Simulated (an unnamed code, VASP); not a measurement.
# P3N in VASP and in the unnamed code

```xyz
4
Lattice="6.0179 0.0000 0.0000 -3.0089 5.2116 0.0000 0.0000 0.0000 4.9329" Properties=species:S:1:pos:R:3 pbc="T T T"
P     2.3861    4.1329    4.0791
P     1.2456    0.0000    4.0791
P    -0.6228    1.0787    4.0791
N     0.0000    0.0000    0.4919
```

Alike in both runs: functional PBE; k mesh 6 × 6 × 6; occupations gaussian, width 0.02 eV; no spin polarisation.

The unnamed code relaxed the structure, and its values are those at the end. VASP's run is a single point on that final structure, the one shown.

|  | VASP | unnamed code |
| --- | --- | --- |
| version | VASP 6.6.1 | unnamed code |
| potentials or method | VASP PAW PBE potentials, release 64 (P, N) | scalar-relativistic, plane waves, PAW |
| plane-wave cutoff (eV) | 520 | 420 |
| valence electrons in the cell | 20 | 20 |

```tsv
	VASP	unnamed code	unnamed code less VASP
gap on the k mesh at the Fermi level (eV)	3.30	3.31	+0.007
least direct gap on the mesh (eV)	3.50	3.51	+0.013
pressure (GPa)	-0.2	0.0	+0.24
rms of the force components (eV/Å)	0.073	0.003	-0.0700
```

Run times:

|  | VASP | unnamed code |
| --- | --- | --- |
| wall time | not given | 26 s |
| run on | 1 core | 1 thread |
| processor | Intel Xeon Platinum 8259CL (Skylake/Cascade Lake) | Intel Xeon 6975P-C (Granite Rapids) |
| launch command | `mpirun -np 1 vasp_std > vasp.out` | `dft run input.yaml --threads 1 --pin off --max-ram 2560MiB --backend cpu --events-out ev --progress --plain --runs-dir out` |

Each run was timed once on a host shared with other jobs, which can slow it. The unnamed code's time covers its whole relaxation, of 7 steps. The unnamed code was a development build. These times show the scale of the cost.
